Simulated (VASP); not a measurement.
# Li14Nb16AlO48 (a cell with a defect) in VASP: single point with PBE

Aim: the single point of Li14Nb16AlO48 (a cell with a defect) with PBE.

Program: VASP 6.6.1. These are calculated values, not measurements. Logs are shortened: lines on timing, memory, paths and dates and some standing lists are left out, and cuts for length are marked.

## Step 1: The cell of the first run

The cell holds a defect, 79 atoms: a = 11.101 Å, b = 11.101 Å, c = 11.101 Å, α = 55.75°, β = 55.75°, γ = 55.75°.

## Step 2: Single point, PBE

File INCAR:

```
SYSTEM = Li14Nb16AlO48
PREC = Accurate
ENCUT = 650
EDIFF = 1E-6
ISMEAR = -1
SIGMA = 0.01
LREAL = Auto
LASPH = .TRUE.
NELM = 120
ALGO = Normal
ISIF = 2
LWAVE = .FALSE.
LCHARG = .FALSE.
GGA = PE
NBANDS = 316
NELECT = 540.0
GGA_COMPAT = .FALSE.
```

File KPOINTS:

```
Automatic mesh
0
Gamma
  1 1 1
  0.25 0.25 0.25
```

File POSCAR:

```
Li14Nb16AlO48
1.0
    5.1899002700      2.9963903200      9.3444465000
   -5.1899002700      2.9963903200      9.3444465000
    0.0000000000     -5.9927806400      9.3444465000
Li Nb O Al
14 16 48 1
Direct
    0.3588020100      0.3587182300      0.3592532900
    0.1078107900      0.1061369300      0.1105758600
    0.1109202000      0.1120398200      0.6029515600
    0.3618752100      0.8591627700      0.3582786400
    0.1101111100      0.6039918500      0.1114016100
    0.3602428600      0.8663798900      0.8590745400
    0.1019446000      0.6150455500      0.6079374600
    0.8566511900      0.3659074700      0.3579590400
    0.6024992800      0.1106583400      0.1126102200
    0.8585582700      0.3626471000      0.8629875200
    0.6094775400      0.1055144200      0.6098965700
    0.8642630200      0.8596058400      0.3614261600
    0.6154147000      0.6115765100      0.1085379500
    0.8543482200      0.8531780400      0.8580497200
    0.4910073200      0.4958227700      0.5052134400
    0.2505499400      0.2484212000      0.2473816800
    0.5034035400      0.4967027700      0.9981481000
    0.2455435400      0.2516658100      0.7495162800
    0.4951409900      1.0001600800      0.5044339000
    0.2518269900      0.7496044300      0.2461530700
    0.4929472800      1.0069340400      0.9942341800
    0.2408625000      0.7511529900      0.7578237200
    0.9995878100      0.5043091800      0.4955895500
    0.7486684500      0.2494265300      0.2500185600
    1.0050393700      0.4915289000      0.9981218400
    0.7534772500      0.2436999000      0.7512213700
    1.0002045200      1.0000368800      0.4959101700
    0.7517183900      0.7574117000      0.2399742600
    0.9996575700      1.0015358500      0.9990997200
    0.7487728700      0.7500579000      0.7514072400
    0.1351657300      0.3246585900      0.4445205000
    0.3240206900      0.4448577800      0.1354375500
    0.4448559400      0.1369671000      0.3240274200
    0.1927567100      0.0716684800      0.3919523500
    0.3944257900      0.1826547600      0.0798582600
    0.0720506800      0.3904832900      0.1922269400
    0.1321593700      0.3141642700      0.9467735500
    0.3121192200      0.4489604300      0.6339877900
    0.4434318000      0.1354714600      0.8158853100
    0.1903652900      0.0713440300      0.8886874900
    0.3866459600      0.1935599300      0.5712694800
    0.0663772800      0.3885982900      0.6944061900
    0.1411178700      0.8211050900      0.4432591600
    0.3188304100      0.9450520700      0.1381291100
    0.4455708600      0.6399789000      0.3218572100
    0.1931118900      0.5726735600      0.3880069000
    0.3887409000      0.6950690200      0.0676114200
    0.0719373300      0.8902299600      0.1920850400
    0.1437820700      0.8204921600      0.9433719300
    0.3178114200      0.9471094600      0.6430604800
    0.4693882500      0.6309386900      0.8000488100
    0.1822576400      0.5803335800      0.8956143600
    0.4030771400      0.6899375500      0.5756288700
    0.0726408800      0.8880438000      0.6928908700
    0.6369021500      0.3205194800      0.4481734500
    0.8209641100      0.4433962600      0.1433861100
    0.9440952600      0.1394037400      0.3192008700
    0.6938724400      0.0704681600      0.3897808200
    0.8876306400      0.1927985500      0.0718655800
    0.5711416400      0.3898366800      0.1926705400
    0.6431951500      0.3190582600      0.9450437600
    0.8013336800      0.4713295500      0.6307288400
    0.9419500000      0.1436541300      0.8196868400
    0.6924790500      0.0731815700      0.8850652300
    0.8913399100      0.1952816700      0.5705585900
    0.5824959200      0.4066914400      0.6816012400
    0.6300709900      0.8018525900      0.4707469800
    0.8189893400      0.9448652000      0.1438528500
    0.9469309000      0.6447201600      0.3178024800
    0.6929630500      0.5772386600      0.4013318200
    0.8838557400      0.6955376900      0.0715576600
    0.5704728100      0.8897093700      0.1957256200
    0.6397130700      0.8236771900      0.9446433200
    0.8222199900      0.9453565600      0.6397654800
    0.9448964900      0.6382406300      0.8226281600
    0.6953147100      0.5708179400      0.8919277600
    0.8914392600      0.6973577600      0.5713923500
    0.5704603100      0.8916189600      0.6961836700
    0.6045364200      0.6042951500      0.6001331900
```

Potentials or basis: VASP PAW PBE potentials, release 64 (Li_sv, Nb_sv, O, Al).

Run with:

```sh
> cat potpaw_PBE.64/Li_sv/POTCAR potpaw_PBE.64/Nb_sv/POTCAR potpaw_PBE.64/O/POTCAR potpaw_PBE.64/Al/POTCAR > POTCAR
> mpirun -np 1 vasp_std > vasp.out
```

OUTCAR:

```text
SYSTEM = Li14Nb16AlO48
   PREC = Accurate
   ENCUT = 650
   EDIFF = 1E-6
   ISMEAR = -1
   LREAL = Auto
   LASPH = .TRUE.
   NELM = 120
   ISIF = 2
   GGA = PE
   NELECT = 540.0

 ion  position               nearest neighbor table
   1  0.359  0.359  0.359-  41 2.08  60 2.09  46 2.10  33 2.27  31 2.28
   2  0.108  0.106  0.111-  37 2.03  44 2.06  57 2.07  48 2.22  59 2.27  40 2.28
   3  0.111  0.112  0.603-  31 2.06  50 2.08  63 2.14  34 2.20  65 2.24
   4  0.362  0.859  0.358-  72 2.06  34 2.11  53 2.18  45 2.26  43 2.28
   5  0.110  0.604  0.111-  32 2.07  69 2.08  49 2.14  52 2.18  36 2.22
   6  0.360  0.866  0.859-  40 2.04  78 2.05  47 2.07  50 2.27  49 2.28
   7  0.102  0.615  0.608-  38 2.06  43 2.07  75 2.07  77 2.17  46 2.28
   8  0.857  0.366  0.358-  36 2.10  65 2.12  70 2.13  56 2.22
   9  0.602  0.111  0.113-  33 2.06  61 2.10  68 2.13  35 2.16  72 2.25
  10  0.859  0.363  0.863-  42 2.05  76 2.05  59 2.07  61 2.27
  11  0.609  0.106  0.610-  39 2.04  74 2.08  55 2.10  78 2.21  58 2.25
  12  0.864  0.860  0.361-  77 2.05  48 2.06  58 2.08  69 2.26
  13  0.615  0.612  0.109-  56 2.06  73 2.07  45 2.10  76 2.27
  14  0.854  0.853  0.858-  71 2.08  64 2.14  54 2.15  73 2.16  75 2.18  74 2.19
  15  0.491  0.496  0.505-  38 1.84  55 1.87  45 1.88  66 2.18  53 2.21  70 2.32  79 2.96
  16  0.251  0.248  0.247-  35 1.85  36 1.88  34 1.88  32 2.19  33 2.19  31 2.20
  17  0.503  0.497  0.998-  61 1.87  32 1.87  51 1.95  60 2.14  76 2.16  47 2.17
[... 46 lines left out ...]
  64  0.692  0.073  0.885-  26 1.84  14 2.14  21 2.17
  65  0.891  0.195  0.571-  26 1.87   8 2.12  27 2.19   3 2.24
  66  0.582  0.407  0.682-  26 1.92  79 1.95  15 2.18
  67  0.630  0.802  0.471-  79 1.91  19 1.95  28 2.33
  68  0.819  0.945  0.144-  29 1.91  28 2.09   9 2.13
  69  0.947  0.645  0.318-  23 1.86   5 2.08  28 2.20  12 2.26
  70  0.693  0.577  0.401-  28 1.94  79 1.97   8 2.13  15 2.32
  71  0.884  0.696  0.072-  28 1.83  14 2.08  25 2.24
  72  0.570  0.890  0.196-  28 1.85   4 2.06   9 2.25  21 2.25
  73  0.640  0.824  0.945-  21 1.90  13 2.07  14 2.16  30 2.16
  74  0.822  0.945  0.640-  27 1.88  11 2.08  30 2.17  14 2.19
  75  0.945  0.638  0.823-  25 1.89   7 2.07  30 2.17  14 2.18
  76  0.695  0.571  0.892-  30 1.88  10 2.05  17 2.16  13 2.27
  77  0.891  0.697  0.571-  30 1.89  12 2.05   7 2.17  23 2.18
  78  0.570  0.892  0.696-  30 1.88   6 2.05  19 2.16  11 2.21
  79  0.605  0.604  0.600-  67 1.91  62 1.93  51 1.94  66 1.95  70 1.97  53 1.99  15 2.96  28 3.11
                            26 3.11  22 3.14

  LATTYP: Found a trigonal (rhomboedric) cell.
 ALAT       =    11.1009954578
 COS(alpha) =     0.5628563531

  Lattice vectors:

 A1 = (   5.1899002700,   2.9963903200,   9.3444465000)
 A2 = (  -5.1899002700,   2.9963903200,   9.3444465000)
 A3 = (   0.0000000000,  -5.9927806400,   9.3444465000)

Analysis of symmetry for initial positions (statically):
[... 264 lines left out ...]
   TEBEG  =    0.0;   TEEND  =   0.0 temperature during run
   PSTRESS=    0.0 pullay stress
   NELECT =     540.0000    total number of electrons
   NUPDOWN=      -1.0000    fix difference up-down
   EMIN   =  10.00;   EMAX   =-10.00  energy-range for DOS
   EFERMI =   0.00;   METHOD = LEGACY
   ISMEAR =    -1;   SIGMA  =   0.01  broadening in eV -4-tet -1-fermi 0-gaus
   EFERMI_NEDOS =   21; number of points for ismear=-14 and -15
   IALGO  =     38    algorithm
   IMIX   =      4    mixing-type and parameters
     AMIX     =   0.40;   BMIX     =  1.00
     AMIX_MAG =   1.60;   BMIX_MAG =  1.00
  volume/ion in A,a.u.               =      11.04        74.48
  Fermi-wavevector in a.u.,A,eV,Ry     =   1.395464  2.637045 26.494899  1.947320
  Thomas-Fermi vector in A             =   2.518913
   LORBIT       =      0    0 simple, 1 ext, 2 COOP (PROOUT), +10 PAW based schemes
   GGA     = PE    functional components
   LHFCALC =     F    Hartree Fock is set to
   AEXX    =    0.0000 exact exchange contribution
   IVDW    =     0    specifies the selected vdW correction
   LEPSILON=     F    determine dielectric tensor
   LRPA    =     F    only Hartree local field effects (RPA)
 non-spin polarized calculation
  energy-cutoff  :      650.00
  volume of cell :      871.89
 maximum number of plane-waves:     32841
 NGX is ok and might be reduce to    96
   NGX = 47   NGY = 47   NGZ = 47

 number of electron     540.0000007 magnetization

 Free energy of the ion-electron system (eV)
  ---------------------------------------------------
  ext. energy  EPLUGINS =         0.00000000
  ---------------------------------------------------
  free energy    TOTEN  =      -644.86866295 eV

  energy without entropy =     -644.86866295  energy(sigma->0) =     -644.86866295

 E-fermi :   3.6579     XC(G=0): -10.6381

 val. band max:        3.3605041830   @ k =   0.2500   0.2500   0.2500
 cond. band min:       6.9168818887   @ k =   0.2500   0.2500   0.2500
 fundamental gap:      3.5563777057
 Fermi energy:         3.6578853268

 k-point     1 :       0.2500    0.2500    0.2500
  band No.  band energies     occupation
      1     -51.1727      2.00000
      2     -51.0017      2.00000
      3     -50.9393      2.00000
      4     -50.9364      2.00000
      5     -50.9181      2.00000
      6     -50.9123      2.00000
[... 274 lines left out ...]
    281       7.3072      0.00000
    282       7.3376      0.00000
 [bands above 282 left out]

------------------------ aborting loop because EDIFF is reached ----------------------------------------

  FORCE on cell =-STRESS in cart. coord.  units (eV):
  Direction    XX          YY          ZZ          XY          YZ          ZX
  --------------------------------------------------------------------------------------
  -------------------------------------------------------------------------------------
  Total      -15.4242029    -15.0412272    -12.5098786     -0.2361034      0.6587623     -0.0494617
  in kB      -28.3433436    -27.6395917    -22.9880137     -0.4338610      1.2105343     -0.0908902
  external PRESSURE =     -26.3236497 kB  Pullay stress =       0.0000000 kB

 VOLUME and BASIS-vectors are now :
 -----------------------------------------------------------------------------
  energy-cutoff  :      650.00
  volume of cell :      871.89
      direct lattice vectors                 reciprocal lattice vectors
     5.189900270  2.996390320  9.344446500     0.096340965  0.055622482  0.035671811
    -5.189900270  2.996390320  9.344446500    -0.096340965  0.055622482  0.035671811
     0.000000000 -5.992780640  9.344446500     0.000000000 -0.111244964  0.035671811

 POSITION                                       TOTAL-FORCE (eV/Angst)
 -----------------------------------------------------------------------------------
      0.00043     -0.00296     10.06185        -0.002581     -0.001232     -0.007168
      0.00869     -0.02159      3.03249        -0.000950     -0.001904     -0.000924
     -0.00581     -2.94528      7.71769         0.001890     -0.002418     -0.001858
     -2.58087      1.51162     14.75784         0.002766      0.001159      0.004367
     -2.56319      1.47213      7.71388        -0.000770      0.002190     -0.001944
     -2.62680     -1.47280     19.48969         0.002974      0.001144     -0.004406
[... 71 lines left out ...]
     -1.66678      0.20888     20.16777        -0.005803      0.017951     -0.049554
      0.00125      0.02566     16.90377        -0.005503     -0.003806      0.001262
 -----------------------------------------------------------------------------------
    total drift:                                0.008585     -0.003737      0.006403

  FREE ENERGIE OF THE ION-ELECTRON SYSTEM (eV)
  ---------------------------------------------------
  free  energy   TOTEN  =      -644.8686629489 eV

  energy  without entropy=     -644.8686629489  energy(sigma->0) =     -644.86866295
```

It took 34 min on 1 thread of Intel Xeon Platinum 8488C (Sapphire Rapids), shared host; peak memory 1.8 GiB.

Results:

```yaml
Free_energy: -644.8687 eV
Largest_force: 0.181 eV/Å
```

Forces in eV/Å, atoms in the order of the input:
```
Li  -0.003 -0.001 -0.007
Li  -0.001 -0.002 -0.001
Li   0.002 -0.002 -0.002
Li   0.003  0.001  0.004
Li  -0.001  0.002 -0.002
Li   0.003  0.001 -0.004
Li   0.000 -0.001 -0.006
Li  -0.004 -0.002  0.005
Li   0.000  0.007 -0.003
Li  -0.001  0.001 -0.003
Li   0.005  0.000 -0.007
Li  -0.006 -0.001  0.000
Li  -0.006  0.003 -0.004
Li  -0.002  0.003  0.002
Nb   0.006  0.028  0.140
Nb  -0.006 -0.012  0.159
Nb  -0.017  0.024  0.144
Nb  -0.002  0.010  0.103
Nb   0.019 -0.005  0.154
Nb  -0.004  0.002  0.139
Nb   0.034 -0.016  0.167
Nb   0.004  0.037  0.151
Nb  -0.014 -0.013  0.151
Nb  -0.005  0.006  0.139
Nb  -0.058 -0.019  0.164
Nb  -0.028  0.017  0.149
Nb   0.013 -0.002  0.181
Nb   0.013 -0.046  0.173
Nb   0.001  0.000  0.141
Nb  -0.002 -0.003  0.144
O    0.003  0.025 -0.050
O    0.018 -0.015 -0.060
O   -0.024 -0.005 -0.058
O   -0.010 -0.002 -0.050
O    0.005  0.007 -0.056
O    0.009  0.017 -0.056
O    0.006  0.037 -0.030
O    0.002 -0.027 -0.038
O   -0.035 -0.010 -0.046
O   -0.024 -0.010 -0.042
O    0.018 -0.011 -0.049
O    0.008  0.009 -0.044
O   -0.007  0.018 -0.056
O    0.021  0.002 -0.045
O   -0.003 -0.004 -0.030
O   -0.011 -0.014 -0.055
O    0.010 -0.004 -0.049
O    0.002  0.010 -0.043
O   -0.015  0.016 -0.053
O    0.017 -0.015 -0.051
O   -0.006 -0.035 -0.028
O    0.007 -0.018 -0.070
O   -0.019 -0.025 -0.051
O   -0.012  0.009 -0.053
O    0.002  0.002 -0.036
O    0.023  0.004 -0.051
O   -0.013 -0.019 -0.048
O   -0.005 -0.010 -0.049
O    0.018 -0.008 -0.042
O   -0.006  0.014 -0.057
O    0.008  0.012 -0.054
O    0.031  0.008 -0.027
O   -0.008 -0.024 -0.048
O   -0.012 -0.022 -0.057
O    0.019 -0.005 -0.058
O    0.027 -0.015 -0.053
O   -0.024  0.042 -0.031
O    0.018  0.007 -0.057
O   -0.020 -0.002 -0.069
O    0.001  0.014 -0.051
O    0.038  0.010 -0.060
O   -0.013  0.027 -0.065
O   -0.004  0.020 -0.046
O    0.015 -0.013 -0.055
O   -0.002 -0.015 -0.044
O   -0.008 -0.016 -0.050
O    0.022 -0.001 -0.053
O   -0.006  0.018 -0.050
Al  -0.006 -0.004  0.001
```

Levels at points of the mesh, in eV from the Fermi level:
```tsv
k point	band 268	band 269	band 270	band 271	band 272	band 273
(0.25, 0.25, 0.25)	-0.36	-0.32	-0.30	3.26	3.29	3.32
```

Caveat: the k points lie up to 0.73 Å⁻¹ apart; the cell carries a net charge on a neutralising background, which shifts energy and pressure; the cell is charged against a uniform background, so pressure and absolute levels hang on convention.
